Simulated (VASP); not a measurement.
**Mg3ZnC: single point with PBEsol**

The system is Mg3ZnC.

```
CELL_PARAMETERS angstrom
4.34737 0.00000 0.00000
0.00000 4.34737 0.00000
0.00000 0.00000 4.34737
ATOMIC_POSITIONS crystal
Mg 0.00000 0.50000 0.50000
Mg 0.50000 0.50000 0.00000
Mg 0.50000 0.00000 0.50000
Zn 0.00000 0.00000 0.00000
C 0.50000 0.50000 0.50000
```

| Quantity | Value |
| --- | --- |
| Program | VASP 6.6.1 |
| Task | single point |
| Functional | PBEsol |
| Potentials or basis | VASP PAW PBE potentials, release 64 (Mg, Zn, C) |
| Cutoff | 600 eV |
| k mesh | 5 × 5 × 5 |
| Occupations | methfessel-paxton, width 0.1 eV |
| Spin | no spin polarisation |

```
Pressure               : 0.4 GPa
Band gap on the k mesh : zero (bands 11 and 12 overlap by 3.11 eV)
```

Levels at points of the mesh, in eV from the Fermi level:
```
           k point  band 7  band 8  band 9  band 10  band 11  band 12  band 13  band 14
(0.00, 0.00, 0.00)   -5.20   -2.66   -2.66    -2.66     1.79     1.79     2.83     2.83
```

Wall time 22 s on 1 thread of Intel Xeon 8481C, on a shared host, peak memory 0.21 GiB.

Caveat: the PAW data sets were made with another functional, which shifts forces and pressure a little.
